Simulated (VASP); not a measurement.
# N in VASP: notebook, part 3 of 3

VASP 6.6.1. The steps go on from the part before.

**4. Single point, PBE+D3(BJ)**

This run uses another cell than the first one, of 26.62 Å³/atom.

The input, INCAR:

```
ALGO = Normal
EDIFF = 1E-6
ENCUT = 1000
GGA = PE
GGA_COMPAT = False
ISIF = 2
ISMEAR = -1
IVDW = 12
LASPH = True
LCHARG = True
LELF = True
LREAL = False
LVHAR = True
LWAVE = False
NBANDS = 42
NELM = 120
PREC = Accurate
SIGMA = 0.05
```

The input, KPOINTS:

```
k-points
0
Gamma
  1 1 1
```

The input, POSCAR:

```
N
1.0
    6.8358080000      0.0000000000      0.0000000000
    0.0000000000      6.8358080000      0.0000000000
    0.0000000000      0.0000000000      6.8358080000
N
12
Direct
    0.9606472271      0.8168895323      0.1244329858
    0.8815929295      0.9389965312      0.1929983990
    0.0152725179      0.9225829631      0.5980712156
   -0.0828870559      0.9662793338      0.7226651187
    0.0322858688      0.3682666336      0.8729033934
   -0.0653470665      0.3262525805      0.9983018833
    0.2686441749      0.4007426774      0.3661161928
    0.2063691666      0.2526987300      0.3508436750
    0.4833225275      0.6563232905      0.0348020307
    0.3699928377      0.7391664599      0.1246670474
    0.4404307435      0.2266447507      0.8560070733
    0.4476281370      0.0740366025      0.7936589208
```

Potentials or basis: VASP PAW PBE potentials, release 64 (N_h).

Started as:

```sh
$ cat potpaw_PBE.64/N_h/POTCAR > POTCAR
$ mpirun -np 1 vasp_gam > vasp.out
```

OUTCAR:

```text
EDIFF = 1E-6
   ENCUT = 1000
   GGA = PE
   ISIF = 2
   ISMEAR = -1
   IVDW = 12
   LASPH = True
   LREAL = False
   NELM = 120
   PREC = Accurate
 IVDW          = 12

 ion  position               nearest neighbor table
   1  0.961  0.817  0.124-   2 1.10
   2  0.882  0.939  0.193-   1 1.10
   3  0.015  0.923  0.598-   4 1.12
   4  0.917  0.966  0.723-   3 1.12
   5  0.032  0.368  0.873-   6 1.12
   6  0.935  0.326  0.998-   5 1.12
   7  0.269  0.401  0.366-   8 1.10
   8  0.206  0.253  0.351-   7 1.10
   9  0.483  0.656  0.035-  10 1.14
  10  0.370  0.739  0.125-   9 1.14
  11  0.440  0.227  0.856-  12 1.13
  12  0.448  0.074  0.794-  11 1.13

  LATTYP: Found a simple cubic cell.
 ALAT       =     6.8358080000

  Lattice vectors:

 A1 = (   6.8358080000,   0.0000000000,   0.0000000000)
 A2 = (   0.0000000000,   6.8358080000,   0.0000000000)
 A3 = (   0.0000000000,   0.0000000000,   6.8358080000)

Analysis of symmetry for initial positions (statically):
=====================================================================
 Subroutine PRICEL returns:
 Original cell was already a primitive cell.

 Routine SETGRP: Setting up the symmetry group for a
 simple cubic supercell.

 Subroutine GETGRP returns: Found  1 space group operations
 (whereof  1 operations were pure point group operations)
 out of a pool of 48 trial point group operations.

The static configuration has the point symmetry C_1 .

Analysis of symmetry for dynamics (positions and initial velocities):
=====================================================================
 Subroutine PRICEL returns:
 Original cell was already a primitive cell.

 Routine SETGRP: Setting up the symmetry group for a
 simple cubic supercell.

 Subroutine GETGRP returns: Found  1 space group operations
 (whereof  1 operations were pure point group operations)
 out of a pool of 48 trial point group operations.

The dynamic configuration has the point symmetry C_1 .

 Subroutine INISYM returns: Found  1 space group operations
 (whereof  1 operations are pure point group operations),
 and found     1 'primitive' translations

----------------------------------------------------------------------------------------

                                     Primitive cell

  volume of cell :     319.4255

  direct lattice vectors                    reciprocal lattice vectors
     6.835808000  0.000000000  0.000000000     0.146288486  0.000000000  0.000000000
     0.000000000  6.835808000  0.000000000     0.000000000  0.146288486  0.000000000
     0.000000000  0.000000000  6.835808000     0.000000000  0.000000000  0.146288486

  length of vectors
     6.835808000  6.835808000  6.835808000     0.146288486  0.146288486  0.146288486

  position of ions in fractional coordinates (direct lattice)
     0.960647227  0.816889532  0.124432986
     0.881592930  0.938996531  0.192998399
     0.015272518  0.922582963  0.598071216
     0.917112944  0.966279334  0.722665119
     0.032285869  0.368266634  0.872903393
     0.934652933  0.326252580  0.998301883
     0.268644175  0.400742677  0.366116193
     0.206369167  0.252698730  0.350843675
     0.483322528  0.656323290  0.034802031
     0.369992838  0.739166460  0.124667047
     0.440430744  0.226644751  0.856007073
     0.447628137  0.074036603  0.793658921

  ion indices of the primitive-cell ions
   primitive index   ion index
                 1           1
                 2           2
                 3           3
                 4           4
                 5           5
                 6           6
                 7           7
                 8           8
                 9           9
                10          10
                11          11
                12          12

----------------------------------------------------------------------------------------

 KPOINTS: k-points

Automatic generation of k-mesh.
 Grid dimensions read from file:
 generate k-points for:    1    1    1

 Generating k-lattice:

  Cartesian coordinates                     Fractional coordinates (reciprocal lattice)
     0.146288486  0.000000000  0.000000000     1.000000000  0.000000000  0.000000000
     0.000000000  0.146288486  0.000000000     0.000000000  1.000000000  0.000000000
     0.000000000  0.000000000  0.146288486     0.000000000  0.000000000  1.000000000

  Length of vectors
     0.146288486  0.146288486  0.146288486

  Shift w.r.t. Gamma in fractional coordinates (k-lattice)
     0.000000000  0.000000000  0.000000000

 Subroutine IBZKPT returns following result:
 ===========================================

 Found      1 irreducible k-points:

 Following reciprocal coordinates:
            Coordinates               Weight
  0.000000  0.000000  0.000000      1.000000
   k-points           NKPTS =      1   k-points in BZ     NKDIM =      1   number of bands    NBANDS=     42
   number of dos      NEDOS =    301   number of ions     NIONS =     12
   total plane-waves  NPLWV = 373248
   dimension x,y,z NGX =    72 NGY =   72 NGZ =   72
   dimension x,y,z NGXF=   144 NGYF=  144 NGZF=  144
   ions per type =              12
   NGX,Y,Z   is equivalent  to a cutoff of  17.51, 17.51, 17.51 a.u.
   NGXF,Y,Z  is equivalent  to a cutoff of  35.02, 35.02, 35.02 a.u.
 SYSTEM =  unknown system
   PREC   = accura    normal or accurate (medium, high low for compatibility)
   ISTART =      0    job   : 0-new  1-cont  2-samecut
   ICHARG =      2    charge: 1-file 2-atom 10-const
   ISPIN  =      1    spin polarized calculation?
   LNONCOLLINEAR =      F non collinear calculations
   LSORBIT =      F    spin-orbit coupling
   LASPH  =      T    aspherical Exc in radial PAW
   ENCUT  = 1000.0 eV  73.50 Ry    8.57 a.u.  17.63 17.63 17.63*2*pi/ulx,y,z
   NELM   =    120;   NELMIN=  2; NELMDL= -5     # of ELM steps
   EDIFF  = 0.1E-05   stopping-criterion for ELM
   LREAL  =      F    real-space projection
   EDIFFG = 0.1E-04   stopping-criterion for IOM
   NSW    =      0    number of steps for IOM
   IBRION =     -1    ionic relax: 0-MD 1-quasi-New 2-CG
   NFREE  =      0    steps in history (QN), initial steepest desc. (CG)
   ISIF   =      2    stress and relaxation
   ISYM   =      2    0-nonsym 1-usesym 2-fastsym
   POTIM  = 0.5000    time-step for ionic-motion
   TEBEG  =    0.0;   TEEND  =   0.0 temperature during run
   PSTRESS=    0.0 pullay stress
   NELECT =      60.0000    total number of electrons
   NUPDOWN=      -1.0000    fix difference up-down
   EMIN   =  10.00;   EMAX   =-10.00  energy-range for DOS
   EFERMI =   0.00;   METHOD = LEGACY
   ISMEAR =    -1;   SIGMA  =   0.05  broadening in eV -4-tet -1-fermi 0-gaus
   EFERMI_NEDOS =   21; number of points for ismear=-14 and -15
   IALGO  =     38    algorithm
   IMIX   =      4    mixing-type and parameters
     AMIX     =   0.40;   BMIX     =  1.00
     AMIX_MAG =   1.60;   BMIX_MAG =  1.00
  volume/ion in A,a.u.               =      26.62       179.63
  Fermi-wavevector in a.u.,A,eV,Ry     =   0.937566  1.771744 11.959941  0.879031
  Thomas-Fermi vector in A             =   2.064690
   LORBIT       =      0    0 simple, 1 ext, 2 COOP (PROOUT), +10 PAW based schemes
   GGA     = PE    functional components
   LHFCALC =     F    Hartree Fock is set to
   AEXX    =    0.0000 exact exchange contribution
   IVDW    =    12    specifies the selected vdW correction
   LEPSILON=     F    determine dielectric tensor
   LRPA    =     F    only Hartree local field effects (RPA)
 non-spin polarized calculation
  energy-cutoff  :     1000.00
  volume of cell :      319.43
 maximum number of plane-waves:     11492
 NGX is ok and might be reduce to    70

 number of electron      60.0000000 magnetization

 Free energy of the ion-electron system (eV)
  ---------------------------------------------------
  ext. energy  EPLUGINS =         0.00000000
  ---------------------------------------------------
  free energy    TOTEN  =      -100.46717926 eV

  energy without entropy =     -100.46717926  energy(sigma->0) =     -100.46717926

 E-fermi :  -5.2165     XC(G=0):  -5.7532

 val. band max:       -6.4381275301   @ k =   0.0000   0.0000   0.0000
 cond. band min:       0.5901350170   @ k =   0.0000   0.0000   0.0000
 fundamental gap:      7.0282625471
 Fermi energy:        -5.2165427954

 k-point     1 :       0.0000    0.0000    0.0000
  band No.  band energies     occupation
      1     -24.9989      2.00000
      2     -24.8907      2.00000
      3     -24.7106      2.00000
      4     -24.6507      2.00000
      5     -24.6457      2.00000
      6     -24.3004      2.00000
[... 34 lines left out ...]
     41       1.5193      0.00000
     42       1.7943      0.00000

------------------------ aborting loop because EDIFF is reached ----------------------------------------

 Edisp (eV)   -0.57832

 E8    (eV) :    -0.1417

  FORCE on cell =-STRESS in cart. coord.  units (eV):
  Direction    XX          YY          ZZ          XY          YZ          ZX
  --------------------------------------------------------------------------------------
  -------------------------------------------------------------------------------------
  Total      -3.93236    -3.69707    -4.28405     1.96270    -2.87960     4.93013
  in kB     -19.72397   -18.54381   -21.48800     9.84452   -14.44351    24.72858
  external pressure =      -19.92 kB  Pullay stress =        0.00 kB

 VOLUME and BASIS-vectors are now :
 -----------------------------------------------------------------------------
  energy-cutoff  :     1000.00
  volume of cell :      319.43
      direct lattice vectors                 reciprocal lattice vectors
     6.835808000  0.000000000  0.000000000     0.146288486  0.000000000  0.000000000
     0.000000000  6.835808000  0.000000000     0.000000000  0.146288486  0.000000000
     0.000000000  0.000000000  6.835808000     0.000000000  0.000000000  0.146288486

 POSITION                                       TOTAL-FORCE (eV/Angst)
 -----------------------------------------------------------------------------------
      6.56680      5.58410      0.85060         0.011092     -0.307579     -0.148461
      6.02640      6.41880      1.31930        -0.252784      0.183703      0.200128
      0.10440      6.30660      4.08830        -1.738565      0.710076      2.317624
      6.26921      6.60530      4.94000         1.749254     -0.848399     -2.372318
      0.22070      2.51740      5.96700        -1.769619     -0.612218      2.127132
      6.38911      2.23020      6.82420         1.636396      0.886443     -2.172935
      1.83640      2.73940      2.50270        -0.033219     -0.141477      0.154132
      1.41070      1.72740      2.39830         0.078441      0.079929     -0.006698
      3.30390      4.48650      0.23790        -3.091037      2.313036      2.452755
      2.52920      5.05280      0.85220         3.317873     -2.221291     -2.518754
      3.01070      1.54930      5.85150         0.225312     -3.133745     -1.243830
      3.05990      0.50610      5.42530        -0.133144      3.091521      1.211224
 -----------------------------------------------------------------------------------
    total drift:                                0.000616     -0.000920     -0.000138

  FREE ENERGIE OF THE ION-ELECTRON SYSTEM (eV)
  ---------------------------------------------------
  free  energy   TOTEN  =      -101.0455006907 eV

  energy  without entropy=     -101.0455006907  energy(sigma->0) =     -101.04550069
```

Run time: 77 s. Hardware: 1 thread of Intel Xeon Platinum 8488C (Sapphire Rapids), shared host; peak memory 0.74 GiB.

What came out:

```yaml
Free_energy: -101.0455 eV
Pressure: -2.0 GPa
Largest_force: 4.721 eV/Å
Dispersion_energy_per_atom: -0.048 eV
```

Forces in eV/Å, atoms in the order of the input:
```
N    0.011 -0.308 -0.148
N   -0.253  0.184  0.200
N   -1.739  0.710  2.318
N    1.749 -0.848 -2.372
N   -1.770 -0.612  2.127
N    1.636  0.886 -2.173
N   -0.033 -0.141  0.154
N    0.078  0.080 -0.007
N   -3.091  2.313  2.453
N    3.318 -2.221 -2.519
N    0.225 -3.134 -1.244
N   -0.133  3.092  1.211
```

Stress tensor (GPa, compression positive):
```
-1.97  0.98  2.47
 0.98 -1.85 -1.44
 2.47 -1.44 -2.15
```

Levels at points of the mesh, in eV from the Fermi level:
```csv
k point,band 26,band 27,band 28,band 29,band 30,band 31,band 32,band 33,band 34,band 35
"(0.00, 0.00, 0.00)",-1.79,-1.69,-1.64,-1.60,-1.22,5.81,5.89,5.97,6.05,6.09
```

Caveat: the k points lie up to 0.92 Å⁻¹ apart, too coarse for converged energies, forces and pressures; the atoms stand as in a frame of molecular dynamics.

**5. Single point, PBE+D3(BJ)**

This run uses another cell than the first one, of 31.78 Å³/atom.

The input, INCAR:

```
SYSTEM = N
  PREC = Accurate
  ENCUT = 1000
  EDIFF = 1E-6
  ISMEAR = -1
  SIGMA = 0.05
  LREAL = .False.
  LASPH = .True.
  NELM = 120
  ALGO = Normal
  ISIF = 2
  LWAVE = .False.
  LCHARG = .False.
  GGA = PE
  IVDW = 12
  NBANDS = 42
  GGA_COMPAT = .False.
```

The input, KPOINTS:

```
Automatic mesh
0
Gamma
  1 1 1
  0 0 0
```

The input, POSCAR:

```
N
1.0
    7.2520320000      0.0000000000      0.0000000000
    0.0000000000      7.2520320000      0.0000000000
    0.0000000000      0.0000000000      7.2520320000
N
12
Direct
    0.9065734955      0.8417364954      0.0682015744
    0.8393371678      0.9422876237      0.1638988907
    0.0090595298      0.8957075755      0.6539546433
   -0.0989929443      0.9825659898      0.7110007237
   -0.0053640138      0.4260323176      0.8209699020
   -0.0507168198      0.3865675165      0.9589036562
    0.1465106607      0.3303350013      0.3992811946
    0.2222963164      0.2234684017      0.3206549557
    0.4831059764      0.6836152957      0.0155128935
    0.3702272687      0.7627241579      0.0774403643
    0.4340714437      0.2368715417      0.8245137363
    0.3830512607      0.0954628992      0.7936258417
```

Started as:

```sh
$ cat potpaw_PBE.64/N_h/POTCAR > POTCAR
$ mpirun -np 1 vasp_gam > vasp.out
```

Wall time 49 s (1 thread of AMD EPYC 9R45 (Zen 5), shared host); peak memory 0.8 GiB.

Results (log left out):

- Free energy: -101.2835 eV
- Pressure: 0.1 GPa
- Largest force: 2.317 eV/Å
- Dispersion energy per atom: -0.039 eV

Forces in eV/Å, atoms in the order of the input:
```
N   -0.960  1.387  1.585
N    0.968 -1.422 -1.291
N    1.637 -1.320 -0.973
N   -1.645  1.353  0.677
N    0.492  0.466 -1.509
N   -0.522 -0.441  1.540
N    0.379 -0.521 -0.420
N   -0.362  0.522  0.377
N    0.709 -0.534 -0.404
N   -0.751  0.467  0.421
N   -0.462 -1.311 -0.275
N    0.515  1.354  0.271
```

Stress tensor (GPa, compression positive):
```
 0.44 -0.29 -0.33
-0.29 -0.68 -0.59
-0.33 -0.59  0.65
```

Levels at points of the mesh, in eV from the Fermi level:
```csv
k point,band 27,band 28,band 29,band 30,band 31,band 32,band 33,band 34
"(0.00, 0.00, 0.00)",-1.53,-1.45,-1.30,-1.22,6.31,6.41,6.49,6.50
```

Caveat: the k points lie up to 0.87 Å⁻¹ apart, too coarse for converged energies, forces and pressures; the atoms stand as in a frame of molecular dynamics.

**6. Summary**

```tsv
cell	pressure (GPa)	largest force (eV/Å)
a = 7.124 Å, 12 atoms, atomic positions A	1.0	2.40
a = 7.298 Å, 12 atoms, atomic positions B	0.0	3.91
a = 6.836 Å, 12 atoms, atomic positions C	-2.0	4.72
a = 7.252 Å, 12 atoms, atomic positions D	0.1	2.32
```

Alike in all rows: task single point; level PBE+D3(BJ); potentials or basis VASP PAW PBE potentials, release 64 (N_h); no spin polarisation; k mesh 1 × 1 × 1; cutoff (eV) 1000; smearing fermi-dirac 0.05 eV.

Caveats: all runs use coarse meshes; the atoms stand as in a frame of molecular dynamics.

Absolute energies hang on the potentials; compare differences alone.
